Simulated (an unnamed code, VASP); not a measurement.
## C: VASP beside the unnamed code

```
C
1.0
     5.62833    0.00000    0.00000
    -2.81417    4.87428    0.00000
     0.00000    0.00000    1.27833
C
3
Cartesian
  0.0000 0.0000 0.0000
  0.0000 3.2495 0.6392
  2.8142 1.6248 0.6392
```

Alike in both runs: task relaxation of cell and atoms; functional r2SCAN; k mesh 9 × 9 × 34; occupations gaussian, width 0.1 eV; no spin polarisation.

```csv
,VASP,unnamed code
version,VASP 6.6.1,unnamed code
potentials or method,"VASP PAW PBE potentials, release 64 (C), cutoff 600 eV","scalar-relativistic, plane waves, PAW"
valence electrons in the cell,12,12
```

```tsv
	VASP	unnamed code	unnamed code less VASP
gap on the k mesh at the Fermi level, each at its own relaxed structure (eV)	none	none	-
relaxed volume (Å³/atom)	15.60	16.36	+0.759
relaxed length of the cell vector where the two differ most in proportion (Å)	6.512	6.669	+0.1562
```

VASP's potentials were made for PBE, not for r2SCAN. A gap of «none» marks a metal or a gap that the smearing closes.

Noted on VASP's run: the volume moved by over 15 %.
